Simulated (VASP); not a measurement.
# InP (I-4m2) in VASP: further runs

InP is run at these levels: LDA, r2SCAN; tasks: single point.

Everything below comes from runs of VASP 6.6.1. Logs are shortened: lines on timing, memory, paths and dates and some standing lists are left out, and cuts for length are marked.

### 1 The cell of the first run

Symmetry: I-4m2, No. 119, tetragonal system. Conventional cell: a = 4.144 Å, b = 4.144 Å, c = 5.802 Å, α = 90.00°, β = 90.00°, γ = 90.00°. Within 3.3 Å of In (site symmetry -4m2) lie 4 P at 2.53 Å. P (site symmetry -4m2) has 4 In at 2.53 Å within 3.3 Å.

### 2 Single point, LDA

File INCAR:

```
SYSTEM = InP
ALGO = Normal ; EDIFF = 1E-6
ENCUT = 500 ; GGA_COMPAT = .FALSE.
ISIF = 2 ; ISMEAR = -5
LASPH = .TRUE. ; LCHARG = .TRUE.
LELF = .TRUE. ; LREAL = .FALSE.
LVHAR = .TRUE. ; LWAVE = .FALSE.
NBANDS = 16 ; NELM = 120
PREC = Accurate ; SIGMA = 0.05
```

File KPOINTS:

```
k-points
0
G
  8 8 8
  0 0 0
```

File POSCAR:

```
InP
1.0
    0.0000000000      2.9011950000      2.9305000000
    2.9305000000      0.0000000000      2.9305000000
    2.9305000000      2.9011950000      0.0000000000
In P
1 1
Direct
    0.0000000000      0.0000000000      0.0000000000
    0.7500000000      0.7500000000      0.7500000000
```

Potentials or basis: VASP PAW LDA potentials, release 64 (In_d, P).

The run is started by

```bash
$ cat potpaw_LDA.64/In_d/POTCAR potpaw_LDA.64/P/POTCAR > POTCAR
$ mpirun -np 1 vasp_std > vasp.out
```

OUTCAR:

```text
SYSTEM = InP
   EDIFF = 1E-6
   ENCUT = 500
   ISIF = 2
   ISMEAR = -5
   LASPH = .TRUE.
   LREAL = .FALSE.
   NELM = 120
   PREC = Accurate

 ion  position               nearest neighbor table
   1  0.000  0.000  0.000-   2 2.53   2 2.53   2 2.53   2 2.53
   2  0.750  0.750  0.750-   1 2.53   1 2.53   1 2.53   1 2.53

  LATTYP: Found a body centered tetragonal cell.
 ALAT       =     4.1443528445
 C/A-ratio  =     1.4000714267

  Lattice vectors:

 A1 = (   0.0000000000,  -2.9011950000,   2.9305000000)
 A2 = (   0.0000000000,  -2.9011950000,  -2.9305000000)
 A3 = (   2.9305000000,   2.9011950000,   0.0000000000)

Analysis of symmetry for initial positions (statically):
=====================================================================
 Subroutine PRICEL returns:
 Original cell was already a primitive cell.

 Routine SETGRP: Setting up the symmetry group for a
 body centered tetragonal supercell.

 Subroutine GETGRP returns: Found  8 space group operations
 (whereof  8 operations were pure point group operations)
 out of a pool of 16 trial point group operations.

The static configuration has the point symmetry D_2d.

Analysis of symmetry for dynamics (positions and initial velocities):
=====================================================================
 Subroutine PRICEL returns:
 Original cell was already a primitive cell.

 Routine SETGRP: Setting up the symmetry group for a
 body centered tetragonal supercell.

 Subroutine GETGRP returns: Found  8 space group operations
 (whereof  8 operations were pure point group operations)
 out of a pool of 16 trial point group operations.

The dynamic configuration has the point symmetry D_2d.

 Subroutine INISYM returns: Found  8 space group operations
 (whereof  8 operations are pure point group operations),
 and found     1 'primitive' translations

----------------------------------------------------------------------------------------

                                     Primitive cell

  volume of cell :      49.8299

  direct lattice vectors                    reciprocal lattice vectors
     0.000000000  2.901195000  2.930500000    -0.170619348  0.172342776  0.170619348
     2.930500000  0.000000000  2.930500000     0.170619348 -0.172342776  0.170619348
     2.930500000  2.901195000  0.000000000     0.170619348  0.172342776 -0.170619348

  length of vectors
     4.123683145  4.144352845  4.123683145     0.296519740  0.296519740  0.296519740

  position of ions in fractional coordinates (direct lattice)
     0.000000000  0.000000000  0.000000000
     0.750000000  0.750000000  0.750000000

  ion indices of the primitive-cell ions
   primitive index   ion index
                 1           1
                 2           2

----------------------------------------------------------------------------------------

 KPOINTS: k-points

Automatic generation of k-mesh.
 Grid dimensions read from file:
 generate k-points for:    8    8    8

 Generating k-lattice:

  Cartesian coordinates                     Fractional coordinates (reciprocal lattice)
    -0.021327419  0.021542847  0.021327419     0.125000000  0.000000000 -0.000000000
     0.021327419 -0.021542847  0.021327419     0.000000000  0.125000000  0.000000000
     0.021327419  0.021542847 -0.021327419    -0.000000000  0.000000000  0.125000000

  Length of vectors
     0.037064968  0.037064968  0.037064968

  Shift w.r.t. Gamma in fractional coordinates (k-lattice)
     0.000000000  0.000000000  0.000000000

 TETIRR: Found    228 inequivalent tetrahedra from     3072

 Subroutine IBZKPT returns following result:
 ===========================================

 Found     59 irreducible k-points:

 Following reciprocal coordinates:
            Coordinates               Weight
  0.000000  0.000000  0.000000      1.000000
  0.125000  0.000000 -0.000000      8.000000
  0.250000  0.000000 -0.000000      8.000000
  0.375000  0.000000 -0.000000      8.000000
  0.500000  0.000000 -0.000000      4.000000
  0.125000  0.125000  0.000000      4.000000
[... 16 lines left out ...]
  0.250000  0.000000  0.125000      8.000000
  0.375000  0.000000  0.125000      8.000000
 [... further k-points ...]
   k-points           NKPTS =     59   k-points in BZ     NKDIM =     59   number of bands    NBANDS=     16
   number of dos      NEDOS =    301   number of ions     NIONS =      2
   total plane-waves  NPLWV =  27000
   dimension x,y,z NGX =    30 NGY =   30 NGZ =   30
   dimension x,y,z NGXF=    60 NGYF=   60 NGZF=   60
   ions per type =               1   1
   NGX,Y,Z   is equivalent  to a cutoff of  12.09, 12.03, 12.09 a.u.
   NGXF,Y,Z  is equivalent  to a cutoff of  24.19, 24.07, 24.19 a.u.
 SYSTEM =  InP
   PREC   = accura    normal or accurate (medium, high low for compatibility)
   ISTART =      0    job   : 0-new  1-cont  2-samecut
   ICHARG =      2    charge: 1-file 2-atom 10-const
   ISPIN  =      1    spin polarized calculation?
   LNONCOLLINEAR =      F non collinear calculations
   LSORBIT =      F    spin-orbit coupling
   LASPH  =      T    aspherical Exc in radial PAW
   ENCUT  =  500.0 eV  36.75 Ry    6.06 a.u.   7.52  7.56  7.52*2*pi/ulx,y,z
   NELM   =    120;   NELMIN=  2; NELMDL= -5     # of ELM steps
   EDIFF  = 0.1E-05   stopping-criterion for ELM
   LREAL  =      F    real-space projection
   EDIFFG = 0.1E-04   stopping-criterion for IOM
   NSW    =      0    number of steps for IOM
   IBRION =     -1    ionic relax: 0-MD 1-quasi-New 2-CG
   NFREE  =      0    steps in history (QN), initial steepest desc. (CG)
   ISIF   =      2    stress and relaxation
   ISYM   =      2    0-nonsym 1-usesym 2-fastsym
   POTIM  = 0.5000    time-step for ionic-motion
   TEBEG  =    0.0;   TEEND  =   0.0 temperature during run
   PSTRESS=    0.0 pullay stress
   NELECT =      18.0000    total number of electrons
   NUPDOWN=      -1.0000    fix difference up-down
   EMIN   =  10.00;   EMAX   =-10.00  energy-range for DOS
   EFERMI =   0.00;   METHOD = LEGACY
   ISMEAR =    -5;   SIGMA  =   0.05  broadening in eV -4-tet -1-fermi 0-gaus
   EFERMI_NEDOS =   21; number of points for ismear=-14 and -15
   IALGO  =     38    algorithm
   IMIX   =      4    mixing-type and parameters
     AMIX     =   0.40;   BMIX     =  1.00
     AMIX_MAG =   1.60;   BMIX_MAG =  1.00
  volume/ion in A,a.u.               =      24.91       168.13
  Fermi-wavevector in a.u.,A,eV,Ry     =   1.165920  2.203270 18.495355  1.359370
  Thomas-Fermi vector in A             =   2.302440
   LORBIT       =      0    0 simple, 1 ext, 2 COOP (PROOUT), +10 PAW based schemes
   GGA     = CA    functional components
   LHFCALC =     F    Hartree Fock is set to
   AEXX    =    0.0000 exact exchange contribution
   IVDW    =     0    specifies the selected vdW correction
   LEPSILON=     F    determine dielectric tensor
   LRPA    =     F    only Hartree local field effects (RPA)
 non-spin polarized calculation
 Fermi weights with tetrahedron method with Bloechl corrections
  energy-cutoff  :      500.00
  volume of cell :       49.83
 maximum number of plane-waves:      1283
   NGX = 15   NGY = 15   NGZ = 15

 number of electron      18.0000010 magnetization

 Free energy of the ion-electron system (eV)
  ---------------------------------------------------
  ext. energy  EPLUGINS =         0.00000000
  ---------------------------------------------------
  free energy    TOTEN  =        -9.67121924 eV

  energy without entropy =       -9.67121924  energy(sigma->0) =       -9.67121924

 E-fermi :   5.1557     XC(G=0):  -9.6541

 val. band max:        5.1527100627   @ k =   0.0000   0.0000   0.0000
 cond. band min:       5.6853471777   @ k =   0.0000   0.0000   0.0000
 fundamental gap:      0.5326371150
 Fermi energy:         5.1556942042

 k-point     1 :       0.0000    0.0000    0.0000
  band No.  band energies     occupation
      1      -9.0893      2.00000
      2      -9.0893      2.00000
      3      -9.0853      2.00000
      4      -8.9283      2.00000
      5      -8.9278      2.00000
      6      -6.4938      2.00000
[... 8 lines left out ...]
     15      14.5092      0.00000
     16      14.6638      0.00000

 k-point     2 :       0.1250    0.0000   -0.0000
  band No.  band energies     occupation
      1      -9.1079      2.00000
      2      -9.0815      2.00000
      3      -9.0788      2.00000
      4      -8.9284      2.00000
      5      -8.9276      2.00000
      6      -6.3110      2.00000
[... 8 lines left out ...]
     15      13.9445      0.00000
     16      14.2575      0.00000

 k-point     3 :       0.2500    0.0000   -0.0000
  band No.  band energies     occupation
      1      -9.1529      2.00000
      2      -9.0648      2.00000
      3      -9.0623      2.00000
      4      -8.9264      2.00000
      5      -8.9244      2.00000
      6      -5.7990      2.00000
[... 8 lines left out ...]
     15      13.6698      0.00000
     16      14.0463      0.00000

 k-point     4 :       0.3750    0.0000   -0.0000
  band No.  band energies     occupation
      1      -9.1951      2.00000
      2      -9.0523      2.00000
      3      -9.0498      2.00000
      4      -8.9199      2.00000
      5      -8.9168      2.00000
      6      -5.1075      2.00000
[... 8 lines left out ...]
     15      14.5854      0.00000
     16      14.6101      0.00000

 k-point     5 :       0.5000    0.0000   -0.0000
  band No.  band energies     occupation
      1      -9.2118      2.00000
      2      -9.0486      2.00000
      3      -9.0460      2.00000
      4      -8.9158      2.00000
      5      -8.9121      2.00000
      6      -4.7069      2.00000
[... 8 lines left out ...]
     15      15.7116      0.00000
     16      15.7805      0.00000

 k-point     6 :       0.1250    0.1250    0.0000
  band No.  band energies     occupation
      1      -9.1233      2.00000
      2      -9.0737      2.00000
      3      -9.0703      2.00000
      4      -8.9343      2.00000
      5      -8.9228      2.00000
      6      -6.2523      2.00000
[... 8 lines left out ...]
     15      14.6579      0.00000
     16      14.7743      0.00000

 k-point     7 :       0.2500    0.1250   -0.0000
  band No.  band energies     occupation
      1      -9.1592      2.00000
      2      -9.0586      2.00000
      3      -9.0541      2.00000
      4      -8.9387      2.00000
      5      -8.9177      2.00000
      6      -5.8512      2.00000
[... 8 lines left out ...]
     15      14.5900      0.00000
     16      15.3609      0.00000

 k-point     8 :       0.3750    0.1250   -0.0000
  band No.  band energies     occupation
      1      -9.1953      2.00000
      2      -9.0481      2.00000
      3      -9.0400      2.00000
      4      -8.9349      2.00000
      5      -8.9126      2.00000
      6      -5.2051      2.00000
[... 8 lines left out ...]
     15      14.9551      0.00000
     16      15.1819      0.00000

 k-point     9 :       0.5000    0.1250   -0.0000
  band No.  band energies     occupation
      1      -9.2151      2.00000
      2      -9.0440      2.00000
      3      -9.0354      2.00000
      4      -8.9245      2.00000
      5      -8.9127      2.00000
      6      -4.6412      2.00000
[... 8 lines left out ...]
     15      15.6068      0.00000
     16      15.7682      0.00000
[... 172 lines left out ...]
 k-point    19 :       0.5000    0.3750   -0.0000
  band No.  band energies     occupation
      1      -9.2652      2.00000
      2      -8.9947      2.00000
      3      -8.9865      2.00000
      4      -8.9709      2.00000
      5      -8.8971      2.00000
      6      -4.1819      2.00000
[... 8 lines left out ...]
     15      16.0181      0.00000
     16      17.0701      0.00000

 k-point    20 :      -0.3750    0.3750    0.0000
  band No.  band energies     occupation
      1      -9.2503      2.00000
      2      -9.0120      2.00000
      3      -8.9934      2.00000
      4      -8.9562      2.00000
      5      -8.9075      2.00000
      6      -4.0407      2.00000
[... 8 lines left out ...]
     15      14.9906      0.00000
     16      17.8921      0.00000

 k-point    21 :       0.5000    0.5000    0.0000
  band No.  band energies     occupation
      1      -9.2794      2.00000
      2      -8.9823      2.00000
      3      -8.9794      2.00000
      4      -8.9770      2.00000
      5      -8.8918      2.00000
      6      -4.0372      2.00000
[... 8 lines left out ...]
     15      15.9162      0.00000
     16      16.8818      0.00000

 k-point    22 :       0.1250    0.0000    0.1250
  band No.  band energies     occupation
      1      -9.1201      2.00000
      2      -9.0739      2.00000
      3      -9.0739      2.00000
      4      -8.9352      2.00000
      5      -8.9222      2.00000
      6      -6.2479      2.00000
[... 8 lines left out ...]
     15      14.6542      0.00000
     16      14.7139      0.00000

 k-point    23 :       0.2500    0.0000    0.1250
  band No.  band energies     occupation
      1      -9.1577      2.00000
      2      -9.0587      2.00000
      3      -9.0561      2.00000
      4      -8.9402      2.00000
      5      -8.9165      2.00000
      6      -5.8432      2.00000
[... 8 lines left out ...]
     15      14.5375      0.00000
     16      15.3391      0.00000

 k-point    24 :       0.3750    0.0000    0.1250
  band No.  band energies     occupation
      1      -9.1951      2.00000
      2      -9.0470      2.00000
      3      -9.0418      2.00000
      4      -8.9372      2.00000
      5      -8.9105      2.00000
      6      -5.1957      2.00000
[... 8 lines left out ...]
     15      14.9906      0.00000
     16      15.1841      0.00000

 [... further k-points ...]

------------------------ aborting loop because EDIFF is reached ----------------------------------------

  FORCE on cell =-STRESS in cart. coord.  units (eV):
  Direction    XX          YY          ZZ          XY          YZ          ZX
  --------------------------------------------------------------------------------------
  -------------------------------------------------------------------------------------
  Total       -0.2059572     -0.0701159     -0.2059572      0.0000000      0.0000000      0.0000000
  in kB       -6.6221236     -2.2544296     -6.6221236      0.0000000      0.0000000      0.0000000
  external PRESSURE =      -5.1662256 kB  Pullay stress =       0.0000000 kB

 VOLUME and BASIS-vectors are now :
 -----------------------------------------------------------------------------
  energy-cutoff  :      500.00
  volume of cell :       49.83
      direct lattice vectors                 reciprocal lattice vectors
     0.000000000  2.901195000  2.930500000    -0.170619348  0.172342776  0.170619348
     2.930500000  0.000000000  2.930500000     0.170619348 -0.172342776  0.170619348
     2.930500000  2.901195000  0.000000000     0.170619348  0.172342776 -0.170619348

 POSITION                                       TOTAL-FORCE (eV/Angst)
 -----------------------------------------------------------------------------------
      0.00000      0.00000      0.00000        -0.000000     -0.000000     -0.000000
      4.39575      4.35179      4.39575         0.000000      0.000000      0.000000
 -----------------------------------------------------------------------------------
    total drift:                               -0.000000     -0.000000      0.000000

  FREE ENERGIE OF THE ION-ELECTRON SYSTEM (eV)
  ---------------------------------------------------
  free  energy   TOTEN  =        -9.6712192391 eV

  energy  without entropy=       -9.6712192391  energy(sigma->0) =       -9.67121924
```

Run time: 28 s. Hardware: 1 thread of Intel Xeon Platinum 8488C (Sapphire Rapids), shared host; peak memory 0.17 GiB.

What came out:

- Free energy: -9.6712 eV
- Pressure: -0.5 GPa
- Band gap on the k mesh: 0.53 eV

Stress tensor (GPa, compression positive):
```
-0.66  0.00  0.00
 0.00 -0.23  0.00
 0.00  0.00 -0.66
```

Caveat: semilocal functionals underestimate gaps, and a narrow one can read as zero; spin-orbit coupling is left out, which moves the levels of the heavy elements.

### 3 Single point, r2SCAN

This run uses another cell than the first one, of 26.05 Å³/atom.

File POSCAR:

```
InP
1.0
    0.0000000000      3.0330675000      2.9305000000
    2.9305000000      0.0000000000      2.9305000000
    2.9305000000      3.0330675000      0.0000000000
In P
1 1
Direct
    0.0000000000      0.0000000000      0.0000000000
    0.7500000000      0.7500000000      0.7500000000
```

File INCAR.step1:

```
PREC     = Accurate       # precision mode
ENCUT    = 550            # plane-wave cutoff, eV
ISMEAR   = 0              # smearing method
SIGMA    = 0.05           # smearing width, eV
LREAL    = False          # projectors in reciprocal space
LASPH    = True           # aspherical terms in the spheres
NELM     = 120            # most SCF steps
NBANDS   = 16             # bands
GGA      = PE             # functional
ALGO     = Normal         # electronic algorithm
EDIFF    = 1E-5           # SCF threshold, eV
LWAVE    = True           # write WAVECAR
LCHARG   = False          # write CHGCAR
GGA_COMPAT= False
```

File INCAR.step2:

```
PREC     = Accurate       # precision mode
ENCUT    = 550            # plane-wave cutoff, eV
EDIFF    = 1E-6           # SCF threshold, eV
ISMEAR   = 0              # smearing method
SIGMA    = 0.05           # smearing width, eV
LREAL    = False          # projectors in reciprocal space
LASPH    = True           # aspherical terms in the spheres
NELM     = 120            # most SCF steps
ALGO     = Normal         # electronic algorithm
ISIF     = 2              # what is computed and relaxed
LWAVE    = False          # write WAVECAR
LCHARG   = False          # write CHGCAR
METAGGA  = R2SCAN         # meta-GGA
LMIXTAU  = True         
NBANDS   = 16             # bands
ISTART   = 1            
GGA_COMPAT= False
```

File KPOINTS:

```
Automatic mesh
0
Gamma
  8 8 8
```

Potentials or basis: VASP PAW PBE potentials, release 64 (In_d, P).

The run is started by

```bash
$ cat potpaw_PBE.64/In_d/POTCAR potpaw_PBE.64/P/POTCAR > POTCAR
$ cp INCAR.step1 INCAR
$ mpirun -np 1 vasp_std > vasp.out
$ cp INCAR.step2 INCAR
$ mpirun -np 1 vasp_std > vasp.out
```

It took 82 s on 1 thread of Intel Xeon Platinum 8488C (Sapphire Rapids), shared host; peak memory 0.22 GiB.

The run converged. Its results:

```yaml
Free_energy: -32.2902 eV
Pressure: -0.9 GPa
Band_gap_on_the_k_mesh: 0.90 eV
```

Stress tensor (GPa, compression positive):
```
-0.30  0.00  0.00
 0.00 -1.96  0.00
 0.00  0.00 -0.30
```

Levels at points of the mesh, in eV from the valence-band top:
```
           k point  band 6  band 7  band 8  band 9  band 10  band 11  band 12  band 13
(0.00, 0.00, 0.00)  -11.82   -0.18    0.00    0.00     0.90     4.37     4.37     4.43
(0.50, 0.00, 0.00)  -10.13   -5.75   -1.13   -0.90     1.70     5.00     5.22     7.42
(0.50, 0.50, 0.00)   -9.45   -5.71   -2.42   -2.40     1.94     2.38     9.69     9.85
(0.50, 0.00, 0.50)   -9.57   -5.92   -2.22   -2.22     2.14     2.70     9.36    10.03
```

Caveat: the PAW data sets were made with another functional, which shifts forces and pressure a little; spin-orbit coupling is left out, which moves the levels of the heavy elements. r2SCAN opens gaps a little over a GGA but as a rule still falls short of measured ones.
